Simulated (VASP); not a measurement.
# PtS2 (P-3m1) in VASP: notebook, part 2 of 2

VASP 6.6.1. Earlier steps stand in the parts before.

## 3. Single point, r2SCAN+D4 (18.53 Å³/atom)

This run uses another cell than the first one, of 18.53 Å³/atom.

POSCAR

```
PtS2
1.0
    3.5521226186      0.0000000001      0.0000000000
   -1.7760613094      3.0762284250      0.0000000000
    0.0000000000      0.0000000000      5.0864673418
Pt S
1 2
Direct
    0.0000000000      0.0000000000      0.0000000000
    0.3333333333      0.6666666667      0.2402790184
    0.6666666667      0.3333333333      0.7597209816
```

INCAR.step1

```
PREC = Accurate
ENCUT = 550
ISMEAR = 0
SIGMA = 0.05
LREAL = False
LASPH = True
NELM = 120
NBANDS = 18
GGA = PE
ALGO = Normal
EDIFF = 1E-5
LWAVE = True
LCHARG = False
GGA_COMPAT = False
```

INCAR.step2

```
PREC = Accurate
ENCUT = 550
EDIFF = 1E-6
ISMEAR = 0
SIGMA = 0.05
LREAL = False
LASPH = True
NELM = 120
ALGO = Normal
ISIF = 2
LWAVE = False
LCHARG = False
METAGGA = R2SCAN
LMIXTAU = True
IVDW = 13
VDW_S6 = 1.0
VDW_S8 = 0.6018749
VDW_A1 = 0.51559235
VDW_A2 = 5.77342911
NBANDS = 18
ISTART = 1
GGA_COMPAT = False
```

KPOINTS

```
regular mesh
0
Gamma
  8 8 6
```

Potentials or basis: VASP PAW PBE potentials, release 64 (Pt, S).

Run with:

```sh
> cat potpaw_PBE.64/Pt/POTCAR potpaw_PBE.64/S/POTCAR > POTCAR
> cp INCAR.step1 INCAR
> mpirun -np 1 vasp_std > vasp.out
> cp INCAR.step2 INCAR
> mpirun -np 1 vasp_std > vasp.out
```

OUTCAR:

```text
PREC = Accurate
   ENCUT = 550
   EDIFF = 1E-6
   ISMEAR = 0
   LREAL = False
   LASPH = True
   NELM = 120
   ISIF = 2
   METAGGA = R2SCAN
   IVDW = 13
   ISTART = 1

 ion  position               nearest neighbor table
   1  0.000  0.000  0.000-   2 2.39   3 2.39   2 2.39   3 2.39   3 2.39   2 2.39
   2  0.333  0.667  0.240-   1 2.39   1 2.39   1 2.39
   3  0.667  0.333  0.760-   1 2.39   1 2.39   1 2.39

  LATTYP: Found a hexagonal cell.
 ALAT       =     3.5521226186
 C/A-ratio  =     1.4319515084

  Lattice vectors:

[... 695 lines left out ...]

  DFT-D4 for vdW energy calculation

  Edisp (eV):   -0.47508

  FORCE on cell =-STRESS in cart. coord.  units (eV):
  Direction    XX          YY          ZZ          XY          YZ          ZX
  --------------------------------------------------------------------------------------
  -------------------------------------------------------------------------------------
  Total       0.14964     0.14964     0.14621    -0.00000     0.00000    -0.00000
  in kB       4.31365     4.31365     4.21462    -0.00000     0.00000    -0.00000
  external pressure =        4.28 kB  Pullay stress =        0.00 kB

 VOLUME and BASIS-vectors are now :
 -----------------------------------------------------------------------------
  energy-cutoff  :      550.00
  volume of cell :       55.58
      direct lattice vectors                 reciprocal lattice vectors
     3.552122619  0.000000000  0.000000000     0.281521813  0.162536695  0.000000000
    -1.776061309  3.076228425  0.000000000    -0.000000000  0.325073389  0.000000000
     0.000000000  0.000000000  5.086467342     0.000000000  0.000000000  0.196600102

 POSITION                                       TOTAL-FORCE (eV/Angst)
 -----------------------------------------------------------------------------------
      0.00000      0.00000      0.00000         0.000000     -0.000000      0.000000
     -0.00000      2.05082      1.22217        -0.000000      0.000000     -0.004838
      1.77606      1.02541      3.86430         0.000000      0.000000      0.004838
 -----------------------------------------------------------------------------------
    total drift:                                0.000000     -0.000000      0.000000

  FREE ENERGIE OF THE ION-ELECTRON SYSTEM (eV)
  ---------------------------------------------------
  free  energy   TOTEN  =       -69.3217720000 eV

  energy  without entropy=      -69.3217720000  energy(sigma->0) =      -69.32177200
```

It took 2.4 min on 1 thread of Intel Xeon (Emerald Rapids), shared host; peak memory 0.21 GiB.

What came out:

| Property | Result |
| --- | --- |
| Free energy | -69.3218 eV |
| Pressure | 0.4 GPa |
| Largest force | 0.005 eV/Å |
| Band gap on the k mesh | 0.84 eV (least direct gap 1.13 eV) |
| Dispersion energy per atom | -0.158 eV |

Forces in eV/Å, atoms in the order of the input:
```
Pt   0.000  0.000  0.000
S    0.000  0.000 -0.005
S    0.000  0.000  0.005
```

Caveat: the PAW data sets were made with another functional, which shifts forces and pressure a little; spin-orbit coupling is left out, which moves the levels of the heavy elements. A k mesh can miss the band edges.

## 4. Single point, RPBE+D4 (16.02 Å³/atom)

This run uses another cell than the first one, of 16.02 Å³/atom.

INCAR

```
PREC     = Accurate       # precision mode
ENCUT    = 500            # plane-wave cutoff, eV
EDIFF    = 1E-6           # SCF threshold, eV
ISMEAR   = 0              # smearing method
SIGMA    = 0.05           # smearing width, eV
LREAL    = F              # projectors in reciprocal space
LASPH    = T              # aspherical terms in the spheres
NELM     = 120            # most SCF steps
ALGO     = Normal         # electronic algorithm
ISIF     = 2              # what is computed and relaxed
LWAVE    = F              # write WAVECAR
LCHARG   = F              # write CHGCAR
GGA      = RP             # functional
IVDW     = 13             # dispersion correction
NBANDS   = 18             # bands
GGA_COMPAT= F
```

KPOINTS

```
Automatic mesh
0
Gamma
  8 8 6
```

POSCAR

```
PtS2
1.0
    3.5679226781      0.0000000001      0.0000000000
   -1.7839613391      3.0899116779      0.0000000000
    0.0000000000      0.0000000000      4.3605465017
Pt S
1 2
Direct
    0.0000000000      0.0000000000      0.0000000000
    0.3333333333      0.6666666667      0.2747630754
    0.6666666667      0.3333333333      0.7252369246
```

Run with:

```sh
> cat potpaw_PBE.64/Pt/POTCAR potpaw_PBE.64/S/POTCAR > POTCAR
> mpirun -np 1 vasp_std > vasp.out
```

Wall time 44 s (1 thread of Intel Xeon 8481C, shared host); peak memory 0.19 GiB.

Results (log left out):

* Free energy: -16.8134 eV
* Pressure: 1.0 GPa
* Largest force: 0.040 eV/Å
* Band gap on the k mesh: zero (bands 11 and 12 overlap by 0.29 eV)
* Dispersion energy per atom: -1.043 eV

Forces in eV/Å, atoms in the order of the input:
```
Pt   0.000  0.000  0.000
S    0.000  0.000 -0.040
S    0.000  0.000  0.040
```

Stress tensor (GPa, compression positive):
```
0.92 0.00 0.00
0.00 0.92 0.00
0.00 0.00 1.21
```

Levels at points of the mesh, in eV from the Fermi level:
| k point | band 9 | band 10 | band 11 | band 12 | band 13 | band 14 |
| --- | --- | --- | --- | --- | --- | --- |
| (0.00, 0.00, 0.00) | -1.68 | -1.68 | 0.33 | 0.67 | 0.67 | 3.13 |
| (0.50, 0.00, 0.00) | -3.70 | -3.62 | -3.14 | 0.61 | 2.59 | 5.63 |
| (0.00, 0.00, 0.50) | -2.59 | -2.59 | -1.63 | 2.44 | 2.44 | 5.57 |
| (0.50, 0.00, 0.50) | -3.34 | -3.14 | -1.43 | 0.31 | 1.72 | 4.86 |

Caveat: the dispersion term is far too large for a dense solid, which distorts pressure and volume; the PAW data sets were made with another functional, which shifts forces and pressure a little; spin-orbit coupling is left out, which moves the levels of the heavy elements.

## 5. The runs side by side

```tsv
level	cell	cutoff (eV)	gap on the mesh (eV)	pressure (GPa)	largest force (eV/Å)
revPBE+D4	a = 3.576, b = 3.576, c = 4.522 Å, angles 90.0, 90.0, 120.0°, 3 atoms, atomic positions A	500	none	-1.1	0.06
r2SCAN+D4	a = 3.552, b = 3.552, c = 5.086 Å, angles 90.0, 90.0, 120.0°, 3 atoms, atomic positions B	550	0.84	0.4	-
RPBE+D4	a = 3.568, b = 3.568, c = 4.361 Å, angles 90.0, 90.0, 120.0°, 3 atoms, atomic positions C	500	none	1.0	0.04
```

Alike in all rows: task single point; potentials or basis VASP PAW PBE potentials, release 64 (Pt, S); no spin polarisation; k mesh 8 × 8 × 6; smearing gaussian 0.05 eV.

Caveats: the PAW data sets were made with another functional, which shifts forces and pressure a little; spin-orbit coupling is left out, which moves the levels of the heavy elements; the dispersion term is far too large for a dense solid, which distorts pressure and volume (at least some runs).

Absolute energies hang on the potentials; compare differences alone.
